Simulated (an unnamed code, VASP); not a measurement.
# KHfS2 in VASP and in the unnamed code

```
K Hf S
1.0
     3.64421    0.00000    0.00000
    -1.82210    3.15598    0.00000
     0.00000    0.00000    7.66877
K Hf S
1 1 2
Cartesian
  0.0000 2.1040 3.8344
  0.0000 0.0000 0.0000
  1.8221 1.0520 1.5510
  1.8221 1.0520 6.1178
```

Alike in both runs: functional PBE; k mesh 15 × 15 × 6; occupations gaussian, width 0.1 eV; no spin polarisation.

The unnamed code relaxed the structure, and its values are those at the end. VASP's run is a single point on that final structure, the one shown.

|  | VASP | unnamed code |
| --- | --- | --- |
| version | VASP 6.6.1 | unnamed code |
| potentials or method | VASP PAW PBE potentials, release 64 (K_sv, Hf_pv, S) | scalar-relativistic, plane waves, PAW |
| plane-wave cutoff (eV) | 520 | 420 |
| valence electrons in the cell | 31 | 47 |

```csv
,VASP,unnamed code,unnamed code less VASP
gap on the k mesh at the Fermi level (eV),none,none,-
pressure (GPa),-0.3,0.0,+0.31
rms of the force components (eV/Å),0.028,0.000,-0.0275
```

A gap of «none» marks a metal or a gap that the smearing closes. VASP's potentials hold 31 valence electrons a cell and the unnamed code's 47, so a difference there can come from the potentials and not from the codes.

Spin-orbit coupling is off throughout.

Time and hardware:

- unnamed code: 137 s of wall time on 1 thread of an Arm Neoverse V2, started by `dft run input.yaml --threads 1 --pin off --max-ram 2048MiB --backend cpu --events-out ev --progress --plain --runs-dir out`.

Each time is that of a single run on a host shared with other jobs, which can slow it. The unnamed code's time covers its whole relaxation, of 5 steps. The unnamed code was a development build. These times show the scale of the cost.
